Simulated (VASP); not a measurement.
# SmPb2 (P-1) in VASP: relaxation of cell and atoms with PBE

Aim: the relaxation of cell and atoms of SmPb2 with PBE.

All numbers are computed with VASP 6.6.1; they aren't measurements. Logs are shortened: lines on timing, memory, paths and dates and some standing lists are left out, and cuts for length are marked.

### Step 1. The cell of the first run

The typed cell holds 6 atoms: a = 3.498 Å, b = 5.957 Å, c = 8.979 Å, α = 85.92°, β = 88.96°, γ = 88.97°.

### Step 2. Relaxation of cell and atoms, PBE

The input, INCAR:

```
SYSTEM = SmPb2
PREC = Accurate ; ENCUT = 500
EDIFF = 1E-7 ; ISMEAR = 0
SIGMA = 0.1 ; LREAL = .FALSE.
LASPH = .TRUE. ; NELM = 200
ALGO = Normal ; ISIF = 3
LWAVE = .FALSE. ; LCHARG = .FALSE.
GGA = PE ; IBRION = 2
NSW = 90 ; EDIFFG = -0.04
GGA_COMPAT = .FALSE. ; NELMIN = 4
LMAXMIX = 6
```

The input, KPOINTS:

```
regular mesh
0
G
  6 4 2
  0 0 0
```

The input, POSCAR:

```
SmPb2
1.0
    3.4984022056      0.0000000000      0.0000000000
    0.1072587644      5.9561654823      0.0000000000
    0.1633238292      0.6361937449      8.9546408613
Sm Pb
2 4
Direct
    0.0000000000      0.5000000000      0.5000000000
    0.0000000000      0.0000000000      0.0000000000
    0.5404716776      0.4513809576      0.1715607761
    0.5182215691      0.0616513462      0.6709776239
    0.4817784309      0.9383486538      0.3290223761
    0.4595283224      0.5486190424      0.8284392239
```

Potentials or basis: VASP PAW PBE potentials, release 64 (Sm_3, Pb_d), 4f in core.

Started as:

```console
cat potpaw_PBE.64/Sm_3/POTCAR potpaw_PBE.64/Pb_d/POTCAR > POTCAR
mpirun -np 1 vasp_std > vasp.out
```

OUTCAR:

```text
SYSTEM = SmPb2
   PREC = Accurate
   ENCUT = 500
   EDIFF = 1E-7
   ISMEAR = 0
   LREAL = .FALSE.
   LASPH = .TRUE.
   NELM = 200
   ISIF = 3
   GGA = PE
   IBRION = 2
   NSW = 90
   EDIFFG = -0.04
   NELMIN = 4

 ion  position               nearest neighbor table
   1  0.000  0.500  0.500-   4 3.39   5 3.39   3 3.42   6 3.42   4 3.44   5 3.44   3 3.50   6 3.50

   2  0.000  0.000  0.000-   4 3.42   5 3.42   4 3.44   5 3.44   6 3.54   3 3.54   3 3.75   6 3.75
                             6 3.88   3 3.88   3 3.97   6 3.97
   3  0.540  0.451  0.172-   6 3.11   5 3.28   5 3.32   1 3.42   1 3.50   2 3.54   2 3.75   2 3.88
                             2 3.97
   4  0.518  0.062  0.671-   5 3.21   6 3.28   6 3.32   1 3.39   2 3.42   1 3.44   2 3.44
   5  0.482  0.938  0.329-   4 3.21   3 3.28   3 3.32   1 3.39   2 3.42   1 3.44   2 3.44
   6  0.460  0.549  0.828-   3 3.11   4 3.28   4 3.32   1 3.42   1 3.50   2 3.54   2 3.75   2 3.88
                             2 3.97

  LATTYP: Found a triclinic cell.
 ALAT       =     8.9786975731
 B/A-ratio  =     0.6634738630
 C/A-ratio  =     0.3896335941
 COS(alpha) =     0.0180051037
 COS(beta)  =     0.0181901471
 COS(gamma) =     0.0711719347

  Lattice vectors:

 A1 = (  -0.1633238292,  -0.6361937449,  -8.9546408613)
 A2 = (  -0.1072587644,  -5.9561654823,   0.0000000000)
 A3 = (  -3.4984022056,   0.0000000000,   0.0000000000)

Analysis of symmetry for initial positions (statically):
=====================================================================
 Subroutine PRICEL returns:
 Original cell was already a primitive cell.

 Routine SETGRP: Setting up the symmetry group for a
 triclinic supercell.

 Subroutine GETGRP returns: Found  2 space group operations
 (whereof  2 operations were pure point group operations)
 out of a pool of  2 trial point group operations.

The static configuration has the point symmetry S_2 .

Analysis of symmetry for dynamics (positions and initial velocities):
=====================================================================
 Subroutine PRICEL returns:
 Original cell was already a primitive cell.

 Routine SETGRP: Setting up the symmetry group for a
 triclinic supercell.

 Subroutine GETGRP returns: Found  2 space group operations
 (whereof  2 operations were pure point group operations)
 out of a pool of  2 trial point group operations.

The dynamic configuration has the point symmetry S_2 .

 Subroutine INISYM returns: Found  2 space group operations
 (whereof  2 operations are pure point group operations),
 and found     1 'primitive' translations

----------------------------------------------------------------------------------------

                                     Primitive cell

  volume of cell :     186.5884

  direct lattice vectors                    reciprocal lattice vectors
     3.498402206  0.000000000  0.000000000     0.285844777 -0.005147499 -0.004847817
     0.107258764  5.956165482  0.000000000     0.000000000  0.167893253 -0.011928188
     0.163323829  0.636193745  8.954640861     0.000000000  0.000000000  0.111673937

  length of vectors
     3.498402206  5.957131163  8.978697573     0.285932221  0.168316447  0.111673937

  position of ions in fractional coordinates (direct lattice)
     0.000000000  0.500000000  0.500000000
     0.000000000  0.000000000  0.000000000
     0.540471678  0.451380958  0.171560776
     0.518221569  0.061651346  0.670977624
     0.481778431  0.938348654  0.329022376
     0.459528322  0.548619042  0.828439224

  ion indices of the primitive-cell ions
[... 88 lines left out ...]
   TEBEG  =    0.0;   TEEND  =   0.0 temperature during run
   PSTRESS=    0.0 pullay stress
   NELECT =      78.0000    total number of electrons
   NUPDOWN=      -1.0000    fix difference up-down
   EMIN   =  10.00;   EMAX   =-10.00  energy-range for DOS
   EFERMI =   0.00;   METHOD = LEGACY
   ISMEAR =     0;   SIGMA  =   0.10  broadening in eV -4-tet -1-fermi 0-gaus
   EFERMI_NEDOS =   21; number of points for ismear=-14 and -15
   IALGO  =     38    algorithm
   IMIX   =      4    mixing-type and parameters
     AMIX     =   0.40;   BMIX     =  1.00
     AMIX_MAG =   1.60;   BMIX_MAG =  1.00
  volume/ion in A,a.u.               =      31.10       209.86
  Fermi-wavevector in a.u.,A,eV,Ry     =   1.224085  2.313185 20.386744  1.498383
  Thomas-Fermi vector in A             =   2.359172
   LORBIT       =      0    0 simple, 1 ext, 2 COOP (PROOUT), +10 PAW based schemes
   GGA     = PE    functional components
   LHFCALC =     F    Hartree Fock is set to
   AEXX    =    0.0000 exact exchange contribution
   IVDW    =     0    specifies the selected vdW correction
   LEPSILON=     F    determine dielectric tensor
   LRPA    =     F    only Hartree local field effects (RPA)
 conjugate gradient relaxation of ions
 non-spin polarized calculation
 Gauss-broadening in eV      SIGMA  =   0.10
  energy-cutoff  :      500.00
  volume of cell :      186.59
 maximum number of plane-waves:      4759
 NGX is ok and might be reduce to    28
   NGX = 13   NGY = 21   NGZ = 33

--------------------------------------- Ionic step        1  -------------------------------------------

 number of electron      78.0000002 magnetization

 Free energy of the ion-electron system (eV)
  ---------------------------------------------------
  ext. energy  EPLUGINS =         0.00000000
  ---------------------------------------------------
  free energy    TOTEN  =       -25.11284995 eV

  energy without entropy =      -25.09820623  energy(sigma->0) =      -25.10552809

------------------------ aborting loop because EDIFF is reached ----------------------------------------

  FORCE on cell =-STRESS in cart. coord.  units (eV):
  Direction    XX          YY          ZZ          XY          YZ          ZX
  --------------------------------------------------------------------------------------
  -------------------------------------------------------------------------------------
  Total       -0.0257440     -0.0222340      0.2465348     -0.1598505     -0.1776856     -0.1331992
  in kB       -0.2210556     -0.1909166      2.1169185     -1.3725869     -1.5257319     -1.1437406
  external PRESSURE =       0.5683154 kB  Pullay stress =       0.0000000 kB

 VOLUME and BASIS-vectors are now :
 -----------------------------------------------------------------------------
  energy-cutoff  :      500.00
  volume of cell :      186.59
      direct lattice vectors                 reciprocal lattice vectors
     3.498402206  0.000000000  0.000000000     0.285844777 -0.005147499 -0.004847817
     0.107258764  5.956165482  0.000000000     0.000000000  0.167893253 -0.011928188
     0.163323829  0.636193745  8.954640861     0.000000000  0.000000000  0.111673937

 POSITION                                       TOTAL-FORCE (eV/Angst)
 -----------------------------------------------------------------------------------
      0.13529      3.29618      4.47732         0.000000     -0.000000      0.000000
      0.00000      0.00000      0.00000         0.000000     -0.000000      0.000000
      1.96722      2.79765      1.53627        -0.023398     -0.013423      0.032874
      1.92915      0.79408      6.00836         0.017546     -0.004645     -0.004823
      1.83984      5.79828      2.94628        -0.017546      0.004645      0.004823
      1.80176      3.79471      7.41838         0.023398      0.013423     -0.032874
 -----------------------------------------------------------------------------------
    total drift:                                0.000000      0.000000     -0.000000

  FREE ENERGIE OF THE ION-ELECTRON SYSTEM (eV)
  ---------------------------------------------------
  free  energy   TOTEN  =       -25.1128499520 eV

  energy  without entropy=      -25.0982062333  energy(sigma->0) =      -25.10552809

--------------------------------------- Ionic step        2  -------------------------------------------

 number of electron      78.0000000 magnetization

 Free energy of the ion-electron system (eV)
  ---------------------------------------------------
  ext. energy  EPLUGINS =         0.00000000
  ---------------------------------------------------
  free energy    TOTEN  =       -25.11449531 eV

  energy without entropy =      -25.09993281  energy(sigma->0) =      -25.10721406

 E-fermi :   5.9850     XC(G=0): -10.0432

 val. band max:        5.9562369467   @ k =   0.0000   0.2500   0.0000
 cond. band min:       6.0130362420   @ k =   0.0000   0.5000   0.0000
 fundamental gap:      0.0567992953
 Fermi energy:         5.9849530940

 k-point     1 :       0.0000    0.0000    0.0000
  band No.  band energies     occupation
      1     -35.8520      2.00000
      2     -35.8113      2.00000
      3     -15.3147      2.00000
      4     -15.3112      2.00000
      5     -15.2996      2.00000
      6     -15.2622      2.00000
[... 1165 lines left out ...]
     45       7.9766      0.00000
     46       8.2168      0.00000

 [... further k-points ...]

------------------------ aborting loop because EDIFF is reached ----------------------------------------

  FORCE on cell =-STRESS in cart. coord.  units (eV):
  Direction    XX          YY          ZZ          XY          YZ          ZX
  --------------------------------------------------------------------------------------
  -------------------------------------------------------------------------------------
  Total       -0.0960096     -0.0785402      0.1047092     -0.1431164     -0.1446470     -0.0967652
  in kB       -0.8230953     -0.6733291      0.8976773     -1.2269446     -1.2400665     -0.8295731
  external PRESSURE =      -0.1995824 kB  Pullay stress =       0.0000000 kB

 VOLUME and BASIS-vectors are now :
 -----------------------------------------------------------------------------
  energy-cutoff  :      500.00
  volume of cell :      186.89
      direct lattice vectors                 reciprocal lattice vectors
     3.497678061 -0.004496384 -0.003746721     0.285892941 -0.004787391 -0.004539472
     0.099581290  5.954962835 -0.008624283     0.000203354  0.167906866 -0.011664963
     0.152882098  0.623076860  8.971307358     0.000119594  0.000159413  0.111453365

 POSITION                                       TOTAL-FORCE (eV/Angst)
 -----------------------------------------------------------------------------------
      0.12623      3.28902      4.48134        -0.000000      0.000000      0.000000
      0.09958      5.95496     -0.00862        -0.000000     -0.000000      0.000000
      1.96044      2.79177      1.53480        -0.026164     -0.017847      0.012274
      1.92214      0.78265      6.01684         0.012354     -0.005035     -0.003388
      1.82800      5.79090      2.94210        -0.012354      0.005035      0.003388
      1.78970      3.78177      7.42414         0.026164      0.017847     -0.012274
 -----------------------------------------------------------------------------------
    total drift:                                0.000000      0.000000      0.000000

  FREE ENERGIE OF THE ION-ELECTRON SYSTEM (eV)
  ---------------------------------------------------
  free  energy   TOTEN  =       -25.1144953149 eV

  energy  without entropy=      -25.0999328104  energy(sigma->0) =      -25.10721406

 reached required accuracy - stopping structural energy minimisation
```

It took 5.1 min on 1 thread of AMD EPYC 9R45 (Zen 5), shared host; peak memory 0.38 GiB.

Results:

```
Free energy                           : -25.1145 eV
Relaxed volume                        : 31.15 Å³/atom
Relaxed cell                          : a = 3.498 Å, b = 5.956 Å, c = 8.994 Å, α = 86.09°, β = 89.09°, γ = 89.12°
Space group after relaxing (to 0.1 Å) : P-1 (No. 2)
Energy gained by relaxing             : 0.3 meV/atom
Ionic steps                           : 2
Pressure after relaxing               : 0.0 GPa
Largest force after relaxing          : 0.034 eV/Å
Band gap on the k mesh                : zero (bands 39 and 40 overlap by 2.01 eV)
```

Forces on the atoms (eV/Å):
```
Sm   0.000  0.000  0.000
Sm   0.000  0.000  0.000
Pb  -0.026 -0.018  0.012
Pb   0.012 -0.005 -0.003
Pb  -0.012  0.005  0.003
Pb   0.026  0.018 -0.012
```

The path:
| step | energy change (eV) | largest force (eV/Å) | pressure (GPa) | volume (Å³) |
| --- | --- | --- | --- | --- |
| 1 | 0.0000 | 0.0425 | 0.06 | 186.59 |
| 2 | -0.0016 | 0.0340 | -0.02 | 186.89 |

Final structure:
```
Sm Pb
1.0
     3.49768   -0.00450   -0.00375
     0.09958    5.95496   -0.00862
     0.15288    0.62308    8.97131
Sm Pb
2 4
Cartesian
  0.1262 3.2890 4.4813
  0.0996 5.9550 -0.0086
  1.9604 2.7918 1.5348
  1.9221 0.7826 6.0168
  1.8280 5.7909 2.9421
  1.7897 3.7818 7.4241
```

Caveat: spin-orbit coupling is left out, which moves the levels of the heavy elements; the 4f electrons are frozen in the core, so they carry no moment and show no levels. Spin polarisation is off, so any magnetic state and its effect on volume and gap are missing.

The gap in the log of VASP goes by the Fermi energy; the results here count the filled bands.